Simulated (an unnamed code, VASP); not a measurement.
BeS in VASP and in the unnamed code

```
Be S
1.0
     0.00000    2.39468    2.39468
     2.39468    0.00000    2.39468
     2.39468    2.39468    0.00000
Be S
1 1
Direct
  0.00000 0.00000 0.00000
  0.25000 0.25000 0.25000
```

Change from the starting cell: strained cell.

Alike in both runs: task relaxation of the atoms; functional PBEsol; k mesh 8 × 8 × 8; occupations gaussian, width 0.02 eV; no spin polarisation.

|  | VASP | unnamed code |
| --- | --- | --- |
| version | VASP 6.6.1 | unnamed code |
| potentials or method | VASP PAW PBE potentials, release 64 (Be, S) | scalar-relativistic, plane waves, PAW |
| plane-wave cutoff (eV) | 520 | 420 |
| valence electrons in the cell | 8 | 8 |

```csv
,VASP,unnamed code,unnamed code less VASP
"gap on the k mesh at the Fermi level, each at its own relaxed structure (eV)",2.84,2.84,-0.002
```

VASP's potentials were made for PBE, not for PBEsol, and the unnamed code warns of the same on its side. The unnamed code's warnings: stress scf threshold loose.

Noted on VASP's run: the relaxation stopped at its first step, so nothing moved.

How long it took:

- unnamed code: 0.7 s of wall time on 4 threads of an AMD EPYC 7R43 (Zen 3), started by `dft run input.yaml --threads 4 --pin off --max-ram 10240MiB --backend cpu --events-out ev --progress --plain --runs-dir out`.

Each run was timed once on a host shared with other jobs, which can slow it. The unnamed code's time covers its whole relaxation. The unnamed code was a development build.
